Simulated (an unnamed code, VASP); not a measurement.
**One calculation of MgCd3Te4, two programs**

```
CELL_PARAMETERS angstrom
4.67257 0.00000 0.00000
0.00000 4.67257 0.00000
0.00000 0.00000 13.06381
ATOMIC_POSITIONS crystal
Mg 0.50000 0.50000 0.00000
Cd 0.00000 0.00000 0.75249
Cd 0.00000 0.00000 0.24751
Cd 0.50000 0.50000 0.50000
Te 0.50000 0.00000 0.87945
Te 0.00000 0.50000 0.12055
Te 0.50000 0.00000 0.37373
Te 0.00000 0.50000 0.62627
```

Alike in both runs: functional PBE; k mesh 4 × 4 × 2; occupations gaussian, width 0.1 eV; no spin polarisation.

The unnamed code relaxed the structure, and its values are those at the end. VASP's run is a single point on that final structure, the one shown.

```csv
,VASP,unnamed code
version,VASP 6.6.1,unnamed code
potentials or method,"VASP PAW PBE potentials, release 64 (Mg, Cd, Te)","scalar-relativistic, plane waves, PAW"
plane-wave cutoff (eV),600,420
valence electrons in the cell,62,134
```

|  | VASP | unnamed code | unnamed code less VASP |
| --- | --- | --- | --- |
| gap on the k mesh at the Fermi level (eV) | 0.97 | 0.97 | +0.003 |
| least direct gap on the mesh (eV) | 0.97 | 0.97 | +0.003 |
| pressure (GPa) | 0.2 | 0.2 | -0.05 |
| rms of the force components (eV/Å) | 0.005 | 0.002 | -0.0035 |

VASP's potentials hold 62 valence electrons a cell and the unnamed code's 134, so a difference there can come from the potentials and not from the codes.

Neither program's run includes spin-orbit coupling.

Time and hardware:

- unnamed code: 84 s of wall time on 1 thread of an Intel Xeon Platinum 8375C (Ice Lake), started by `dft run input.yaml --threads 1 --pin off --max-ram 2560MiB --backend cpu --events-out ev --progress --plain --runs-dir out`.

Each time is that of a single run on a host shared with other jobs, which can slow it. The unnamed code's time covers its whole relaxation, of 5 steps. The unnamed code was a development build. These times show the scale of the cost.
